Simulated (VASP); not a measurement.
A run of VASP 6.6.1:

File INCAR:

```
SYSTEM = O
ALGO = Normal ; EDIFF = 1E-6
ENCUT = 600 ; GGA = PS
GGA_COMPAT = .FALSE. ; ISIF = 2
ISMEAR = 1 ; LASPH = .TRUE.
LCHARG = .FALSE. ; LREAL = .FALSE.
LWAVE = .FALSE. ; NBANDS = 16
NELM = 120 ; PREC = Accurate
SIGMA = 0.1
```

KPOINTS

```
k-points
0
G
  6 6 6
  0 0 0
```

Contents of POSCAR:

```
O
1.0
    3.9134600000      0.0000000000      0.0000000000
    0.0000000000      3.9134600000      0.0000000000
    0.0000000000      0.0000000000      3.9134600000
O
3
Direct
    0.0000000000      0.5000000000      0.0000000000
    0.0000000000      0.0000000000      0.5000000000
    0.5000000000      0.0000000000      0.0000000000
```

Potentials or basis: VASP PAW PBE potentials, release 64 (O).

Command:

```sh
$ cat potpaw_PBE.64/O/POTCAR > POTCAR
$ mpirun -np 1 vasp_std > vasp.out
```

Hardware: 1 thread of Intel Xeon 8481C, with other jobs on the host.

Question: Estimate the wall time of this run.

Answer: It took 8.1 s on 1 thread of Intel Xeon 8481C, on a shared host, peak memory 0.17 GiB. Counts: scf iterations 12, k points 20.
